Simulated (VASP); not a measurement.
Here is a VASP 6.6.1 calculation.

Contents of INCAR:

```
SYSTEM = GaP
PREC = Accurate ; ENCUT = 500
EDIFF = 1E-6 ; ISMEAR = -1
SIGMA = 0.02 ; LREAL = .False.
LASPH = .True. ; NELM = 120
ALGO = Normal ; ISIF = 2
LWAVE = .False. ; LCHARG = .False.
GGA = PE ; NBANDS = 16
GGA_COMPAT = .False.
```

The input KPOINTS:

```
Automatic mesh
0
Gamma
  8 8 8
  0 0 0
```

POSCAR

```
GaP
1.0
    0.1058922106      2.7222755265      2.7222755265
    2.7222755265      0.1058922106      2.7222755265
    2.7222755265      2.7222755265      0.1058922106
Ga P
1 1
Direct
    0.0028699231      0.0028699231      0.0028699231
    0.2471300769      0.2471300769      0.2471300769
```

Potentials or basis: VASP PAW PBE potentials, release 64 (Ga_d, P).

Launch:

```bash
$ cat potpaw_PBE.64/Ga_d/POTCAR potpaw_PBE.64/P/POTCAR > POTCAR
$ mpirun -np 1 vasp_std > vasp.out
```

(1) Estimate the pressure.

(2) Predict the largest force.

(3) Estimate the band gap on the k mesh.

Results:

(1) 8.8 GPa.

(2) 0.035 eV/Å.

(3) 1.08 eV, indirect (least direct gap 1.84 eV).

Caveat: the cell differs from its parent crystal (epitaxial 111 strain -4.0%).

Cost: the PBE single point behind this (2 atoms in its input) needed 30 s of wall time on one MPI rank of AMD EPYC 9R45 (Zen 5). The host was shared, so the time is rough.
